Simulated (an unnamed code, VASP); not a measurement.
## Two plane-wave programs on MgSe

```
Mg Se
1.0
     0.00000    2.97354    2.97354
     2.97354    0.00000    2.97354
     2.97354    2.97354    0.00000
Mg Se
1 1
Direct
  0.00000 0.00000 0.00000
  0.25000 0.25000 0.25000
```

Alike in both runs: task single point; functional PBE; k mesh 4 × 4 × 4; non-collinear spin, spin-orbit coupling.

|  | VASP | unnamed code |
| --- | --- | --- |
| version | VASP 6.6.1 | unnamed code |
| potentials or method | VASP PAW PBE potentials, release 64 (Mg, Se) | plane waves, PAW |
| plane-wave cutoff (eV) | 600 | 420 |
| occupations | gaussian, width 0.01 eV | fixed |
| valence electrons in the cell | 8 | 26 |

```tsv
	VASP	unnamed code	unnamed code less VASP
net moment per atom (μB)	0.00	0.00	0.000
```

VASP's potentials hold 8 valence electrons a cell and the unnamed code's 26, so a difference there can come from the potentials and not from the codes. The unnamed code's warnings: optics gap not shown off mesh.

The k mesh is coarse, so the values compare programs but aren't converged.

Run times:

- unnamed code: 7.7 s of wall time on 4 threads of an Arm Neoverse V1, started by `dft run input.yaml --threads 4 --pin off --max-ram 3686MiB --backend cpu --events-out ev --progress --plain --runs-dir out`.

Each run was timed once on a host shared with other jobs, which can slow it. A time includes anything else that the run computed. The unnamed code was a development build.
